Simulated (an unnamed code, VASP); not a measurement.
## InP in VASP and in the unnamed code

```
In P
1.0
     4.20278    0.00000    0.00000
    -2.10139    3.63972    0.00000
     0.00000    0.00000   18.50848
In P
2 2
Direct
  0.33333 0.66667 0.27038
  0.00000 0.00000 0.49915
  0.66667 0.33333 0.24313
  0.33333 0.66667 0.47190
```

Alike in both runs: task single point; functional PBE; dispersion D3(BJ); k mesh 9 × 9 × 1; occupations gaussian, width 0.05 eV; no spin polarisation.

|  | VASP | unnamed code |
| --- | --- | --- |
| version | VASP 6.6.1 | unnamed code |
| potentials or method | VASP PAW PBE potentials, release 64 (In_d, P), cutoff 400 eV | scalar-relativistic, plane waves, PAW |
| valence electrons in the cell | 36 | 36 |

```csv
,VASP,unnamed code,unnamed code less VASP
gap on the k mesh at the Fermi level (eV),0.08,0.07,-0.008
least direct gap on the mesh (eV),0.22,0.22,+0.005
rms of the force components (eV/Å),0.090,0.092,+0.0011
```

Time and hardware:

- unnamed code: 4.4 s of wall time on 1 thread of an Intel Xeon 6975P-C (Granite Rapids), started by `dft run input.yaml --threads 1 --pin off --max-ram 3072MiB --backend cpu --events-out ev --progress --plain --runs-dir out`.

Each time is that of a single run on a host shared with other jobs, which can slow it. A run may also have computed things that aren't shown. The unnamed code was a development build.
